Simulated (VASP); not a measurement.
A run of VASP 6.6.1 is set up as follows.

INCAR

```
SYSTEM = Ti11B24
PREC = Accurate
ENCUT = 420
EDIFF = 1E-6
ISMEAR = 1
SIGMA = 0.1
LREAL = Auto
LASPH = .True.
NELM = 120
ALGO = Normal
ISIF = 2
LWAVE = .False.
LCHARG = .False.
GGA = PE
NBANDS = 125
GGA_COMPAT = .False.
```

Contents of KPOINTS:

```
regular mesh
0
Gamma
  1 1 1
  0 0 0
```

File POSCAR:

```
Ti11B24
1.0
    6.0635047200      0.0000000600      0.0000000000
   -4.5476286100      7.8767236400      0.0000000000
    0.0000000000      0.0000000000      6.4483601600
Ti B
11 24
Direct
    0.0157430833      0.0065353314      0.0003208568
    0.0002440848      0.0014886900      0.5002510592
   -0.0156330188      0.3266460928      0.0002961993
    0.0010069701      0.3320290414      0.5002408240
    0.0004561763      0.6665126568      0.0003177552
   -0.0005422089      0.6661635268      0.5002245408
    0.4997263047      0.0021309584      0.0003413271
    0.5120988318      0.0040945920      0.5002707541
    0.5015285419      0.3313568038      0.0003113970
    0.4881596983      0.3291598245      0.5002256264
    0.4995551975      0.6662554394      0.0003253540
    0.1632163390      0.2164750305      0.2490324610
    0.3363527794      0.1162268757      0.2505306714
    0.1631941931      0.2164597957      0.7515161808
    0.3363591881      0.1162422375      0.7499867997
    0.1639702675      0.5517467908      0.2517461742
    0.3448286671      0.4588429332      0.2540549782
    0.1639463990      0.5517250812      0.7488741138
    0.3448587895      0.4588751802      0.7465546093
    0.1595486692      0.8795705305      0.2499351711
    0.3356587047      0.7807124207      0.2555916480
    0.1595375898      0.8795513601      0.7505543859
    0.3356512091      0.7807272746      0.7449168286
    0.6639573199      0.2166839968      0.2509053403
    0.8369790181      0.1163189153      0.2493571947
    0.6639341735      0.2166489569      0.7496350824
    0.8369828560      0.1163308492      0.7511581053
    0.6649593045      0.5524507599      0.2555367503
    0.8408499948      0.4534211320      0.2497681519
    0.6649877961      0.5524364138      0.7450495755
    0.8408777299      0.4534493163      0.7507522657
    0.6557090322      0.8742751778      0.2538305801
    0.8367599068      0.7814617132      0.2514268682
    0.6556662391      0.8742251570      0.7466968160
    0.8367756445      0.7814739010      0.7491217736
```

Potentials or basis: VASP PAW PBE potentials, release 64 (Ti_sv, B).

Launch:

```bash
$ cat potpaw_PBE.64/Ti_sv/POTCAR potpaw_PBE.64/B/POTCAR > POTCAR
$ mpirun -np 1 vasp_gam > vasp.out
```

Estimate the largest force.

0.029 eV/Å.

Estimate the pressure.

0.6 GPa.

Forces in eV/Å, atoms in the order of the input:
```
Ti   0.005 -0.004 -0.003
Ti   0.018  0.006  0.004
Ti   0.011 -0.013 -0.003
Ti  -0.018 -0.023  0.003
Ti  -0.005 -0.004 -0.004
Ti   0.007  0.003  0.004
Ti   0.023  0.012 -0.005
Ti   0.005 -0.005  0.000
Ti  -0.018 -0.015 -0.003
Ti   0.012 -0.006  0.003
Ti   0.007 -0.003 -0.005
B   -0.014  0.026  0.004
B    0.013 -0.017  0.006
B   -0.013  0.026 -0.005
B    0.013 -0.017 -0.004
B   -0.010  0.013  0.001
B    0.006 -0.006  0.007
B   -0.009  0.014 -0.003
B    0.007 -0.007 -0.009
B   -0.009  0.016 -0.009
B    0.005 -0.019  0.006
B   -0.010  0.016  0.012
B    0.008 -0.019 -0.003
B   -0.015  0.019 -0.003
B    0.012 -0.014 -0.004
B   -0.015  0.020  0.005
B    0.013 -0.013  0.006
B   -0.008  0.016 -0.005
B    0.010 -0.007  0.000
B   -0.013  0.016  0.005
B    0.011 -0.009  0.004
B   -0.011  0.012  0.011
B   -0.003 -0.015  0.004
B   -0.011  0.014 -0.012
B   -0.003 -0.016 -0.005
```

Caveat: the k points lie up to 1.06 Å⁻¹ apart, too coarse for converged energies, forces and pressures.

Time and hardware: the PBE single point behind this (35 atoms in its input) took 2.1 min of wall time on one MPI rank of Intel Xeon 8481C. The host was shared with other jobs, which can slow a run.
